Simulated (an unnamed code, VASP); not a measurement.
One calculation of Zr3Se4, two programs

```xyz
7
Lattice="3.9435 -5.3553 0.0000 3.9435 5.3553 0.0000 0.0000 0.0000 3.7651" Properties=species:S:1:pos:R:3 pbc="T T T"
Zr    1.9717   -2.6777    0.1000
Zr    0.0000    0.0000    1.8825
Zr    1.9717    2.6777    0.0000
Se    2.0311    0.0000    0.0000
Se    3.9435    2.5261    1.8825
Se    5.8559    0.0000    0.0000
Se    3.9435   -2.5261    1.8825
```

Alike in both runs: task single point; functional LDA; k mesh 5 × 5 × 9; occupations fermi-dirac, width 0.02 eV; no spin polarisation.

|  | VASP | unnamed code |
| --- | --- | --- |
| version | VASP 6.6.1 | unnamed code |
| potentials or method | VASP PAW LDA potentials, release 64 (Zr_sv, Se) | scalar-relativistic, plane waves, PAW |
| plane-wave cutoff (eV) | 500 | 600 |
| valence electrons in the cell | 60 | 100 |

|  | VASP | unnamed code | unnamed code less VASP |
| --- | --- | --- | --- |
| pressure (GPa) | -6.7 | -7.0 | -0.26 |
| traceless stress, the component that is largest in VASP (GPa) | 0.62 | 0.64 | +0.018 |
| rms of the force components (eV/Å) | 0.173 | 0.177 | +0.0038 |

LDA's correlation is that of Perdew and Zunger in VASP and of Perdew and Wang (1992) in the unnamed code. Atom by atom the forces differ by 0.008 eV/Å (rms over components). VASP's potentials hold 60 valence electrons a cell and the unnamed code's 100, so a difference there can come from the potentials and not from the codes. The unnamed code's warnings: stress scf threshold loose.

Time and hardware:

|  | VASP | unnamed code |
| --- | --- | --- |
| wall time | not given | 45 s |
| run on | 1 core | 4 threads |
| processor | virtual AMD Turin | Intel Xeon at 2.5 GHz (Skylake/Cascade Lake) |
| launch command | `mpirun -np 1 vasp_std > vasp.out` | `dft run input.yaml --threads 4 --pin off --max-ram 14336MiB --backend cpu --events-out ev --progress --plain --runs-dir out` |

Each time is that of a single run on a host shared with other jobs, which can slow it. A run may also have computed things that aren't shown. The unnamed code was a development build.
